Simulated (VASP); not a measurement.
# GaP (F-43m) in VASP: notebook

GaP is run at these levels: LDA; tasks: relaxation of cell and atoms, single point.

All numbers are computed with VASP 6.6.1; they aren't measurements. Logs are shortened: lines on timing, memory, paths and dates and some standing lists are left out, and cuts for length are marked.

## Step 1: The cell of the first run

It takes space group F-43m (No. 216, cubic). Conventional cell: a = 5.452 Å, b = 5.452 Å, c = 5.452 Å, α = 90.00°, β = 90.00°, γ = 90.00°. Ga (site symmetry -43m) has 4 P at 2.36 Å within 3.1 Å. Within 3.1 Å of P (site symmetry -43m) lie 4 Ga at 2.36 Å.

## Step 2: Relaxation of cell and atoms, LDA

INCAR reads:

```
ALGO = Normal ; EDIFF = 1E-7
EDIFFG = -0.05 ; ENCUT = 600
GGA = CA ; IBRION = 2
ISIF = 3 ; ISMEAR = 0
LASPH = True ; LCHARG = False
LREAL = False ; LWAVE = False
NELM = 80 ; NSW = 100
PREC = Accurate ; SIGMA = 0.02
```

KPOINTS reads:

```
k-points
0
Gamma
  8 8 8
```

POSCAR reads:

```
GaP
1.0
    0.0000000000      2.7258124900      2.7258124900
    2.7258124900      0.0000000000      2.7258124900
    2.7258124900      2.7258124900      0.0000000000
Ga P
1 1
Direct
    0.0000000000      0.0000000000      0.0000000000
    0.7500000000      0.7500000000      0.7500000000
```

Potentials or basis: VASP PAW LDA potentials, release 64 (Ga_d, P).

Command:

```sh
cat potpaw_LDA.64/Ga_d/POTCAR potpaw_LDA.64/P/POTCAR > POTCAR
mpirun -np 1 vasp_std > vasp.out
```

OUTCAR:

```text
EDIFF = 1E-7
   EDIFFG = -0.05
   ENCUT = 600
   GGA = CA
   IBRION = 2
   ISIF = 3
   ISMEAR = 0
   LASPH = True
   LREAL = False
   NELM = 80
   NSW = 100
   PREC = Accurate

 ion  position               nearest neighbor table
   1  0.000  0.000  0.000-   2 2.36   2 2.36   2 2.36   2 2.36
   2  0.750  0.750  0.750-   1 2.36   1 2.36   1 2.36   1 2.36

  LATTYP: Found a face centered cubic cell.
 ALAT       =     5.4516249800

  Lattice vectors:

 A1 = (   0.0000000000,   2.7258124900,   2.7258124900)
 A2 = (   2.7258124900,   0.0000000000,   2.7258124900)
 A3 = (   2.7258124900,   2.7258124900,   0.0000000000)

Analysis of symmetry for initial positions (statically):
=====================================================================
 Subroutine PRICEL returns:
 Original cell was already a primitive cell.

 Routine SETGRP: Setting up the symmetry group for a
 face centered cubic supercell.

 Subroutine GETGRP returns: Found 24 space group operations
 (whereof 24 operations were pure point group operations)
 out of a pool of 48 trial point group operations.

The static configuration has the point symmetry T_d .

Analysis of symmetry for dynamics (positions and initial velocities):
=====================================================================
 Subroutine PRICEL returns:
 Original cell was already a primitive cell.

 Routine SETGRP: Setting up the symmetry group for a
 face centered cubic supercell.

 Subroutine GETGRP returns: Found 24 space group operations
 (whereof 24 operations were pure point group operations)
 out of a pool of 48 trial point group operations.

The dynamic configuration has the point symmetry T_d .

 Subroutine INISYM returns: Found 24 space group operations
 (whereof 24 operations are pure point group operations),
 and found     1 'primitive' translations

----------------------------------------------------------------------------------------

                                     Primitive cell

  volume of cell :      40.5059

  direct lattice vectors                    reciprocal lattice vectors
     0.000000000  2.725812490  2.725812490    -0.183431546  0.183431546  0.183431546
     2.725812490  0.000000000  2.725812490     0.183431546 -0.183431546  0.183431546
     2.725812490  2.725812490  0.000000000     0.183431546  0.183431546 -0.183431546

  length of vectors
     3.854880992  3.854880992  3.854880992     0.317712758  0.317712758  0.317712758

  position of ions in fractional coordinates (direct lattice)
     0.000000000  0.000000000  0.000000000
     0.750000000  0.750000000  0.750000000

  ion indices of the primitive-cell ions
   primitive index   ion index
                 1           1
                 2           2

----------------------------------------------------------------------------------------

 KPOINTS: k-points

Automatic generation of k-mesh.
 Grid dimensions read from file:
 generate k-points for:    8    8    8

 Generating k-lattice:

  Cartesian coordinates                     Fractional coordinates (reciprocal lattice)
    -0.022928943  0.022928943  0.022928943     0.125000000  0.000000000  0.000000000
     0.022928943 -0.022928943  0.022928943     0.000000000  0.125000000  0.000000000
     0.022928943  0.022928943 -0.022928943     0.000000000  0.000000000  0.125000000

  Length of vectors
     0.039714095  0.039714095  0.039714095

  Shift w.r.t. Gamma in fractional coordinates (k-lattice)
     0.000000000  0.000000000  0.000000000

 Subroutine IBZKPT returns following result:
 ===========================================

 Found     29 irreducible k-points:

 Following reciprocal coordinates:
            Coordinates               Weight
  0.000000  0.000000  0.000000      1.000000
  0.125000  0.000000  0.000000      8.000000
  0.250000  0.000000  0.000000      8.000000
  0.375000  0.000000  0.000000      8.000000
  0.500000  0.000000  0.000000      4.000000
  0.125000  0.125000  0.000000      6.000000
[... 16 lines left out ...]
  0.500000  0.250000  0.125000     48.000000
 -0.375000  0.250000  0.125000     24.000000
 [... further k-points ...]
   k-points           NKPTS =     29   k-points in BZ     NKDIM =     29   number of bands    NBANDS=     13
   number of dos      NEDOS =    301   number of ions     NIONS =      2
   total plane-waves  NPLWV =  32768
   dimension x,y,z NGX =    32 NGY =   32 NGZ =   32
   dimension x,y,z NGXF=    64 NGYF=   64 NGZF=   64
   ions per type =               1   1
   NGX,Y,Z   is equivalent  to a cutoff of  13.80, 13.80, 13.80 a.u.
   NGXF,Y,Z  is equivalent  to a cutoff of  27.60, 27.60, 27.60 a.u.
 SYSTEM =  unknown system
   PREC   = accura    normal or accurate (medium, high low for compatibility)
   ISTART =      0    job   : 0-new  1-cont  2-samecut
   ICHARG =      2    charge: 1-file 2-atom 10-const
   ISPIN  =      1    spin polarized calculation?
   LNONCOLLINEAR =      F non collinear calculations
   LSORBIT =      F    spin-orbit coupling
   LASPH  =      T    aspherical Exc in radial PAW
   ENCUT  =  600.0 eV  44.10 Ry    6.64 a.u.   7.70  7.70  7.70*2*pi/ulx,y,z
   NELM   =     80;   NELMIN=  2; NELMDL= -5     # of ELM steps
   EDIFF  = 0.1E-06   stopping-criterion for ELM
   LREAL  =      F    real-space projection
   EDIFFG = -.5E-01   stopping-criterion for IOM
   NSW    =    100    number of steps for IOM
   IBRION =      2    ionic relax: 0-MD 1-quasi-New 2-CG
   NFREE  =      1    steps in history (QN), initial steepest desc. (CG)
   ISIF   =      3    stress and relaxation
   ISYM   =      2    0-nonsym 1-usesym 2-fastsym
   POTIM  = 0.5000    time-step for ionic-motion
   TEBEG  =    0.0;   TEEND  =   0.0 temperature during run
   PSTRESS=    0.0 pullay stress
   NELECT =      18.0000    total number of electrons
   NUPDOWN=      -1.0000    fix difference up-down
   EMIN   =  10.00;   EMAX   =-10.00  energy-range for DOS
   EFERMI =   0.00;   METHOD = LEGACY
   ISMEAR =     0;   SIGMA  =   0.02  broadening in eV -4-tet -1-fermi 0-gaus
   EFERMI_NEDOS =   21; number of points for ismear=-14 and -15
   IALGO  =     38    algorithm
   IMIX   =      4    mixing-type and parameters
     AMIX     =   0.40;   BMIX     =  1.00
     AMIX_MAG =   1.60;   BMIX_MAG =  1.00
  volume/ion in A,a.u.               =      20.25       136.67
  Fermi-wavevector in a.u.,A,eV,Ry     =   1.249280  2.360796 21.234610  1.560700
  Thomas-Fermi vector in A             =   2.383328
   LORBIT       =      0    0 simple, 1 ext, 2 COOP (PROOUT), +10 PAW based schemes
   GGA     = CA    functional components
   LHFCALC =     F    Hartree Fock is set to
   AEXX    =    0.0000 exact exchange contribution
   IVDW    =     0    specifies the selected vdW correction
   LEPSILON=     F    determine dielectric tensor
   LRPA    =     F    only Hartree local field effects (RPA)
 conjugate gradient relaxation of ions
 non-spin polarized calculation
 Gauss-broadening in eV      SIGMA  =   0.02
  energy-cutoff  :      600.00
  volume of cell :       40.51
 maximum number of plane-waves:      1366
   NGX = 15   NGY = 15   NGZ = 15

--------------------------------------- Ionic step        1  -------------------------------------------

 number of electron      18.0000003 magnetization

 Free energy of the ion-electron system (eV)
  ---------------------------------------------------
  ext. energy  EPLUGINS =         0.00000000
  ---------------------------------------------------
  free energy    TOTEN  =       -10.43986680 eV

  energy without entropy =      -10.43986680  energy(sigma->0) =      -10.43986680

------------------------ aborting loop because EDIFF is reached ----------------------------------------

  FORCE on cell =-STRESS in cart. coord.  units (eV):
  Direction    XX          YY          ZZ          XY          YZ          ZX
  --------------------------------------------------------------------------------------
  -------------------------------------------------------------------------------------
  Total       -0.6834754     -0.6834754     -0.6834754     -0.0000000      0.0000000     -0.0000000
  in kB      -27.0343271    -27.0343271    -27.0343271     -0.0000000      0.0000000     -0.0000000
  external PRESSURE =     -27.0343271 kB  Pullay stress =       0.0000000 kB

 VOLUME and BASIS-vectors are now :
 -----------------------------------------------------------------------------
  energy-cutoff  :      600.00
  volume of cell :       40.51
      direct lattice vectors                 reciprocal lattice vectors
     0.000000000  2.725812490  2.725812490    -0.183431546  0.183431546  0.183431546
     2.725812490  0.000000000  2.725812490     0.183431546 -0.183431546  0.183431546
     2.725812490  2.725812490  0.000000000     0.183431546  0.183431546 -0.183431546
[... 37 lines left out ...]
 POSITION                                       TOTAL-FORCE (eV/Angst)
 -----------------------------------------------------------------------------------
      2.68087     -0.00000      2.68087         0.000000      0.000000      0.000000
      4.02131      4.02131      4.02131        -0.000000     -0.000000     -0.000000
 -----------------------------------------------------------------------------------
    total drift:                               -0.000000     -0.000000     -0.000000

  FREE ENERGIE OF THE ION-ELECTRON SYSTEM (eV)
  ---------------------------------------------------
  free  energy   TOTEN  =       -10.4476457239 eV

  energy  without entropy=      -10.4476457239  energy(sigma->0) =      -10.44764572

--------------------------------------- Ionic step        3  -------------------------------------------

 number of electron      18.0000007 magnetization

 Free energy of the ion-electron system (eV)
  ---------------------------------------------------
  ext. energy  EPLUGINS =         0.00000000
  ---------------------------------------------------
  free energy    TOTEN  =       -10.45109358 eV

  energy without entropy =      -10.45109358  energy(sigma->0) =      -10.45109358

 E-fermi :   4.9216     XC(G=0): -10.3060

 val. band max:        4.8373452670   @ k =   0.0000   0.0000   0.0000
 cond. band min:       6.2691005004   @ k =   0.5000   0.5000   0.0000
 fundamental gap:      1.4317552334
 Fermi energy:         4.9216389165

 k-point     1 :       0.0000    0.0000    0.0000
  band No.  band energies     occupation
      1      -9.9272      2.00000
      2      -9.9272      2.00000
      3      -9.9272      2.00000
      4      -9.8191      2.00000
      5      -9.8191      2.00000
      6      -7.9149      2.00000
      7       4.8373      2.00000
      8       4.8373      2.00000
      9       4.8373      2.00000
     10       6.7383      0.00000
     11       8.6209      0.00000
     12       8.6209      0.00000
     13       8.6209      0.00000

 k-point     2 :       0.1250    0.0000    0.0000
  band No.  band energies     occupation
      1      -9.9416      2.00000
      2      -9.9220      2.00000
      3      -9.9220      2.00000
      4      -9.8192      2.00000
      5      -9.8192      2.00000
      6      -7.7041      2.00000
      7       3.1612      2.00000
      8       4.5913      2.00000
      9       4.5913      2.00000
     10       7.3080      0.00000
     11       8.9888      0.00000
[... 339 lines left out ...]
 k-point    24 :      -0.3750    0.2500    0.1250
  band No.  band energies     occupation
      1     -10.0188      2.00000
      2      -9.8940      2.00000
      3      -9.8803      2.00000
      4      -9.8252      2.00000
      5      -9.8112      2.00000
      6      -5.2947      2.00000
      7      -1.8121      2.00000
      8       1.4777      2.00000
      9       2.7897      2.00000
     10       8.2720      0.00000
     11       8.9894      0.00000
     12      11.2983      0.00000
     13      12.7364      0.00000

 [... further k-points ...]
[... 5 lines left out ...]
  --------------------------------------------------------------------------------------
  -------------------------------------------------------------------------------------
  Total       -0.0018963     -0.0018963     -0.0018963      0.0000000     -0.0000000     -0.0000000
  in kB       -0.0774721     -0.0774721     -0.0774721      0.0000000     -0.0000000     -0.0000000
  external PRESSURE =      -0.0774721 kB  Pullay stress =       0.0000000 kB

 VOLUME and BASIS-vectors are now :
 -----------------------------------------------------------------------------
  energy-cutoff  :      600.00
  volume of cell :       39.22
      direct lattice vectors                 reciprocal lattice vectors
     0.000000000  2.696592438  2.696592438    -0.185419195  0.185419195  0.185419195
     2.696592438 -0.000000000  2.696592438     0.185419195 -0.185419195  0.185419195
     2.696592438  2.696592438  0.000000000     0.185419195  0.185419195 -0.185419195

 POSITION                                       TOTAL-FORCE (eV/Angst)
 -----------------------------------------------------------------------------------
      0.00000      0.00000      0.00000        -0.000000     -0.000000     -0.000000
      4.04489      4.04489      4.04489         0.000000      0.000000      0.000000
 -----------------------------------------------------------------------------------
    total drift:                               -0.000000     -0.000000     -0.000000

  FREE ENERGIE OF THE ION-ELECTRON SYSTEM (eV)
  ---------------------------------------------------
  free  energy   TOTEN  =       -10.4510935821 eV

  energy  without entropy=      -10.4510935821  energy(sigma->0) =      -10.45109358

 reached required accuracy - stopping structural energy minimisation
```

Run time: 34 s. Hardware: 1 thread of Intel Xeon Platinum 8259CL at 2.50GHz (Skylake/Cascade Lake), shared host; peak memory 0.17 GiB.

Results:

```
Free energy                           : -10.4511 eV
Relaxed volume                        : 19.61 Å³/atom
Relaxed cell                          : a = 3.814 Å, b = 3.814 Å, c = 3.814 Å, α = 60.00°, β = 60.00°, γ = 60.00°
Space group after relaxing (to 0.1 Å) : F-43m (No. 216)
Energy gained by relaxing             : 5.6 meV/atom
Ionic steps                           : 3
Pressure after relaxing               : 0.0 GPa
Band gap on the k mesh                : 1.43 eV (least direct gap 1.90 eV)
```

The path:
```tsv
step	energy change (eV)	largest force (eV/Å)	pressure (GPa)	volume (Å³)
1	0.0000	0.0000	-2.70	40.51
2	-0.0078	0.0000	1.64	38.54
3	-0.0112	0.0000	-0.01	39.22
```

Final structure:
```cif
data_structure
_symmetry_space_group_name_H-M 'P 1'
_symmetry_Int_Tables_number 1
_cell_length_a 3.8136
_cell_length_b 3.8136
_cell_length_c 3.8136
_cell_angle_alpha 60.000
_cell_angle_beta 60.000
_cell_angle_gamma 60.000
_cell_volume 39.22
loop_
_atom_site_label
_atom_site_type_symbol
_atom_site_fract_x
_atom_site_fract_y
_atom_site_fract_z
_atom_site_occupancy
Ga1 Ga 0.00000 0.00000 0.00000 1
P1 P 0.75000 0.75000 0.75000 1
```

A k mesh can miss the band edges.

## Step 3: Single point, LDA

INCAR reads:

```
SYSTEM = GaP
PREC     = Accurate       ! precision mode
ENCUT    = 520            ! plane-wave cutoff, eV
EDIFF    = 1E-7           ! SCF threshold, eV
ISMEAR   = 0              ! smearing method
SIGMA    = 0.01           ! smearing width, eV
LREAL    = Auto         
LASPH    = .True.         ! aspherical terms in the spheres
NELM     = 60             ! most SCF steps
ALGO     = Normal         ! electronic algorithm
ISIF     = 2              ! what is computed and relaxed
LWAVE    = .False.        ! write WAVECAR
LCHARG   = .False.        ! write CHGCAR
NBANDS   = 166            ! bands
```

KPOINTS reads:

```
Automatic mesh
0
Gamma
  2 2 2
  0.5 0.5 0.5
```

POSCAR reads:

```
GaP
1.0
   -5.3913102402     -5.3913102402      5.3913102402
    5.3913102402     -5.3913102402     -5.3913102402
    5.3913102402      5.3913102402      5.3913102402
Ga P
16 16
Direct
    0.2500000000      0.0000000000      0.7500000000
    0.0000000000      0.0000000000      0.0000000000
    0.5000000000      0.7500000000      0.7500000000
    0.2500000000      0.7500000000      0.0000000000
    0.0000000000      0.7500000000      0.2500000000
    0.7500000000      0.0000000000      0.2500000000
    0.5000000000      0.0000000000      0.5000000000
    0.0000000000      0.2500000000      0.7500000000
    0.7500000000      0.5000000000      0.7500000000
    0.5000000000      0.5000000000      0.0000000000
    0.2500000000      0.5000000000      0.2500000000
    0.0000000000      0.5000000000      0.5000000000
    0.7500000000      0.7500000000      0.5000000000
    0.7500000000      0.2500000000      0.0000000000
    0.5000000000      0.2500000000      0.2500000000
    0.2500000000      0.2500000000      0.5000000000
    0.2500000000      0.7500000000      0.7500000000
    0.0000000000      0.7500000000      0.0000000000
    0.5000000000      0.5000000000      0.7500000000
    0.2500000000      0.5000000000      0.0000000000
    0.0000000000      0.5000000000      0.2500000000
    0.7500000000      0.7500000000      0.2500000000
    0.5000000000      0.7500000000      0.5000000000
    0.0000000000      0.0000000000      0.7500000000
    0.7500000000      0.2500000000      0.7500000000
    0.5000000000      0.2500000000      0.0000000000
    0.2500000000      0.2500000000      0.2500000000
    0.0000000000      0.2500000000      0.5000000000
    0.7500000000      0.5000000000      0.5000000000
    0.7500000000      0.0000000000      0.0000000000
    0.5000000000      0.0000000000      0.2500000000
    0.2500000000      0.0000000000      0.5000000000
```

Potentials or basis: VASP PAW LDA potentials, release 64 (Ga_d, P).

Command:

```sh
cat potpaw_LDA.64/Ga_d/POTCAR potpaw_LDA.64/P/POTCAR > POTCAR
mpirun -np 1 vasp_std > vasp.out
```

It took 8.3 min on 1 thread of Intel Xeon Platinum 8259CL at 2.50GHz (Skylake/Cascade Lake), shared host; peak memory 0.58 GiB.

The run converged. Its results:

| Quantity | Value |
| --- | --- |
| Free energy | -167.2355 eV |
| Pressure | 0.1 GPa |
| Band gap on the k mesh | 2.14 eV |

Levels at points of the mesh, in eV from the valence-band top:
| k point | band 140 | band 141 | band 142 | band 143 | band 144 | band 145 | band 146 | band 147 | band 148 | band 149 |
| --- | --- | --- | --- | --- | --- | --- | --- | --- | --- | --- |
| (0.25, 0.25, 0.25) | -0.01 | -0.01 | -0.01 | -0.01 | -0.01 | 2.81 | 2.81 | 2.81 | 2.81 | 3.00 |

Caveat: a shifted mesh leaves out Γ, where band edges can lie.
